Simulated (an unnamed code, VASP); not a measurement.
**One calculation of TaF3, two programs**

```
Ta F
1.0
     3.90120    0.00000    0.00000
     0.00000    3.90120    0.00000
     0.00000    0.00000    3.90120
Ta F
1 3
Cartesian
  -0.0111 -0.0032 0.0082
  1.9801 0.0130 0.0169
  -0.0729 1.9267 -0.1013
  0.1487 0.0412 1.9573
```

Alike in both runs: task single point; functional PBE; k mesh 3 × 3 × 3; no spin polarisation.

```csv
,VASP,unnamed code
version,VASP 6.6.1,unnamed code
potentials or method,"VASP PAW PBE potentials, release 64 (Ta_pv, F)","plane waves, PAW"
plane-wave cutoff (eV),600,420
occupations,"fermi-dirac, width 0.1 eV",fermi-dirac
valence electrons in the cell,32,34
```

```csv
,VASP,unnamed code,unnamed code less VASP
rms of the force components (eV/Å),0.688,0.659,-0.0291
```

Atom by atom the forces differ by 0.030 eV/Å (rms over components). VASP's potentials hold 32 valence electrons a cell and the unnamed code's 34, so a difference there can come from the potentials and not from the codes.

The k mesh is coarse, so the values compare programs but aren't converged. Spin-orbit coupling is off throughout.
